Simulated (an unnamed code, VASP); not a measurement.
SiSe4: VASP beside the unnamed code

```xyz
5
Lattice="4.2769 -3.6583 0.0000 4.2769 3.6583 0.0000 0.0000 0.0000 3.4312" Properties=species:S:1:pos:R:3 pbc="T T T"
Si    0.0000    0.0000    0.0000
Se    4.2769   -1.9077    1.7156
Se    4.2769    1.9077    1.7156
Se    2.4131    0.0000    0.0000
Se    6.1406    0.0000    0.0000
```

Change from the starting cell: species swapped into the OsCl4 type (Cmmm, No. 65).

Alike in both runs: functional PBE; k mesh 4 × 4 × 6; occupations gaussian, width 0.1 eV; no spin polarisation.

The unnamed code relaxed the structure, and its values are those at the end. VASP's run is a single point on that final structure, the one shown.

|  | VASP | unnamed code |
| --- | --- | --- |
| version | VASP 6.6.1 | unnamed code |
| potentials or method | VASP PAW PBE potentials, release 64 (Si, Se) | scalar-relativistic, plane waves, PAW |
| plane-wave cutoff (eV) | 520 | 420 |
| valence electrons in the cell | 28 | 68 |

```tsv
	VASP	unnamed code	unnamed code less VASP
gap on the k mesh at the Fermi level (eV)	none	none	-
pressure (GPa)	0.2	0.1	-0.06
rms of the force components (eV/Å)	0.019	0.015	-0.0039
```

A gap of «none» marks a metal or a gap that the smearing closes. VASP's potentials hold 28 valence electrons a cell and the unnamed code's 68, so a difference there can come from the potentials and not from the codes.

Time and hardware:

|  | VASP | unnamed code |
| --- | --- | --- |
| wall time | not given | 42 s |
| run on | 1 core | 1 thread |
| processor | virtual AMD Turin | Intel Xeon at 2.7 GHz |
| launch command | `mpirun -np 1 vasp_std > vasp.out` | `dft run input.yaml --threads 1 --pin off --max-ram 2560MiB --backend cpu --events-out ev --progress --plain --runs-dir out` |

Each run was timed once on a host shared with other jobs, which can slow it. The unnamed code's time covers its whole relaxation, of 6 steps. The unnamed code was a development build.
